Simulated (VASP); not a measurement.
Runs of VASP 6.6.1 on NaI. The structure is that of space group Fm-3m (No. 225), or close to it. The cells are those of the table. 

```csv
cell,gap on the mesh (eV),pressure (GPa)
"a = 4.646, b = 4.646, c = 4.577 Å, angles 60.5, 60.5, 59.0°, 2 atoms",(c),-1.9
"a = 4.577 Å, angles 60.0°, 2 atoms",(a),-1.6
"a = 4.554, b = 4.554, c = 4.577 Å, angles 59.8, 59.8, 60.3°, 2 atoms",3.53,(b)
"a = 4.531, b = 4.531, c = 4.577 Å, angles 59.7, 59.7, 60.7°, 2 atoms",3.55,-1.4
"a = 4.600, b = 4.600, c = 4.577 Å, angles 60.2, 60.2, 59.7°, 2 atoms",3.47,-1.8
"a = 4.623, b = 4.623, c = 4.577 Å, angles 60.3, 60.3, 59.3°, 2 atoms",3.44,-1.9
```

Alike in all rows: task single point; level PBEsol+D3(BJ); potentials or basis VASP PAW PBE potentials, release 64 (Na_pv, I); no spin polarisation; k mesh 6 × 6 × 6; cutoff (eV) 500; smearing fermi-dirac 0.05 eV.

Q: Fill in the values left out.

A: (a) 3.51; (b) -1.5; (c) 3.41.

Caveats: three body term missing; the PAW data sets were made with another functional, which shifts forces and pressure a little; spin-orbit coupling is left out, which moves the levels of the heavy elements.

A k mesh can miss the band edges, and the runs leave out spin-orbit coupling on I.

Run times: 6 timed runs behind this (PBEsol+D3(BJ) single point; inputs of 2 atoms) took 23 to 48 s of wall time each (median 42 s), on one MPI rank of Intel Xeon Platinum 8259CL (Skylake/Cascade Lake). Launch command: `mpirun -np 1 vasp_std > vasp.out`. The hosts were shared, so the times are rough.
